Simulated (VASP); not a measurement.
Runs of VASP 6.6.1 on Li. The structure is that of space group Im-3m (No. 229), or close to it. The cells are those of the table. 

```tsv
cell	k mesh	gap on the mesh (eV)	pressure (GPa)
a = 2.971 Å, angles 70.5, 109.5, 70.5°, 1 atom	16 × 16 × 16	none	-0.1
a = 2.981 Å, angles 70.5, 109.5, 70.5°, 1 atom	17 × 17 × 17	none	-0.2
a = 2.971 Å, angles 70.5, 109.5, 70.5°, 1 atom	17 × 17 × 17	none	-0.1
a = 2.962 Å, angles 70.5, 109.5, 70.5°, 1 atom	17 × 17 × 17	none	(a)
```

Alike in all rows: task single point; level PBEsol; potentials or basis VASP PAW PBE potentials, release 64 (Li_sv); no spin polarisation; cutoff (eV) 750; smearing fermi-dirac 0.1 eV.

Q: Fill in the values left out.

A: (a) 0.1.

Caveats: the PAW data sets were made with another functional, which shifts forces and pressure a little.

A gap of «none» marks levels without a gap at the run's occupations.

Cost: 4 timed runs behind this (PBEsol single point) took 20 to 38 s of wall time each, on one MPI rank of Intel Xeon (Emerald Rapids) or Intel Xeon 8481C. Launch command: `mpirun -np 1 vasp_std > vasp.out`. The hosts were shared, so the times are rough.
